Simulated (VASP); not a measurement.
Input of a VASP 6.6.1 run:

Contents of INCAR:

```
PREC = Accurate
ENCUT = 520
EDIFF = 1E-6
ISMEAR = -1
SIGMA = 0.01
LREAL = Auto
LASPH = True
NELM = 120
ALGO = Normal
ISIF = 2
LWAVE = False
LCHARG = False
GGA = PE
NBANDS = 89
GGA_COMPAT = False
```

KPOINTS

```
Automatic mesh
0
Gamma
  1 1 1
  0.25 0.25 0.25
```

POSCAR

```
Mg16O17
1.0
   -4.2543812300      4.2543812300      4.2543812300
    4.2543812300     -4.2543812300      4.2543812300
    4.2543812300      4.2543812300     -4.2543812300
Mg O
16 17
Direct
   -0.0023701449     -0.0025221059     -0.0008533556
    0.0009189350      0.2530134094      0.7548498422
   -0.0009929764      0.5062110995      0.5079369674
    0.0009478464      0.7530413536      0.2546359721
    0.2551158303      0.0040424210      0.7577191196
    0.2315131030      0.2360229245      0.5022303796
    0.2318320683      0.5006538871      0.2379054545
    0.2551722428      0.7560188723      0.0058585488
    0.4976353518      0.0016009379      0.5034439521
    0.4958979663      0.2466426827      0.2483084949
    0.4975670692      0.5015412077      0.0030919890
    0.5046283781      0.7565061347      0.7582082624
    0.7476215290      0.0048479435      0.2506940357
    0.7477052074      0.2490955659      0.0065188093
    0.7651928269      0.4927743629      0.7763815280
    0.7650237071      0.7747050210      0.4940582158
    0.0015571007      0.0052187378      0.5041920044
   -0.0114328024      0.2470957451      0.2488700337
    0.0014519150      0.5023872767      0.0069389644
    0.0275458389      0.7664497664      0.7682764715
    0.2461065296     -0.0062209987      0.2520400599
    0.2462125379      0.2503847075     -0.0043324749
    0.2509532979      0.5019711174      0.7542548085
    0.2510403845      0.7524771117      0.5037139091
    0.5034146881      0.0041526603      0.0058563158
    0.4983573134      0.2522774622      0.7538914184
    0.4074195297      0.4322628605      0.4341651347
    0.4983181773      0.7520962102      0.2540210765
    0.7532840446      0.0158468403      0.7571150364
    0.7485446949      0.2514667685      0.5048061948
    0.7485468104      0.5031399125      0.2532174344
    0.7532608919      0.7554293624      0.0175392133
    0.6368687603      0.5984696393      0.5999101543
```

Potentials or basis: VASP PAW PBE potentials, release 64 (Mg, O).

Run with:

```bash
$ cat potpaw_PBE.64/Mg/POTCAR potpaw_PBE.64/O/POTCAR > POTCAR
$ mpirun -np 1 vasp_std > vasp.out
```

Problem. Predict the pressure.

Solution. 6.5 GPa.

Problem. Predict the largest force.

Solution. 0.532 eV/Å.

Stress tensor (GPa, compression positive):
```
3.93 1.31 1.31
1.31 7.71 0.59
1.31 0.59 7.73
```

Caveat: the k points lie up to 1.04 Å⁻¹ apart.

Timing: the PBE single point behind this (33 atoms in its input) took 2.7 min of wall time on one MPI rank of Intel Xeon (Emerald Rapids). The host was shared, so the time is rough.
